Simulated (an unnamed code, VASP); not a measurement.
Two plane-wave programs on TiBr2F

```
CELL_PARAMETERS angstrom
3.66826 0.00000 0.00000
-1.83413 3.17681 0.00000
0.00000 0.00000 9.19280
ATOMIC_POSITIONS crystal
Ti 0.00000 0.00000 0.00000
Br 0.00000 0.00000 0.74779
Br 0.00000 0.00000 0.25221
F 0.00000 0.00000 0.50000
```

Alike in both runs: functional PBE; k mesh 6 × 6 × 2; occupations gaussian, width 0.1 eV; collinear spin.

The unnamed code relaxed the structure, and its values are those at the end. VASP's run is a single point on that final structure, the one shown.

```csv
,VASP,unnamed code
version,VASP 6.6.1,unnamed code
potentials or method,"VASP PAW PBE potentials, release 64 (Ti_sv, Br, F)","scalar-relativistic, plane waves, PAW"
plane-wave cutoff (eV),520,420
valence electrons in the cell,33,33
```

|  | VASP | unnamed code | unnamed code less VASP |
| --- | --- | --- | --- |
| gap on the k mesh at the Fermi level (eV) | none | none | - |
| pressure (GPa) | 0.0 | 0.1 | +0.06 |
| rms of the force components (eV/Å) | 0.003 | 0.002 | -0.0019 |
| net moment per atom (μB) | 0.00 | 0.00 | 0.000 |

A gap of «none» marks a metal or a gap that the smearing closes. The unnamed code's warnings: seeded moment not kept.

Time and hardware:

- unnamed code: 279 s of wall time on 1 thread of an Intel Xeon at 2.5 GHz (Skylake/Cascade Lake), started by `dft run input.yaml --threads 1 --pin off --max-ram 2560MiB --backend cpu --events-out ev --progress --plain --runs-dir out`.

Each time is that of a single run on a shared host, so it is rough. The unnamed code's time covers its whole relaxation, of 12 steps. The unnamed code was a development build.
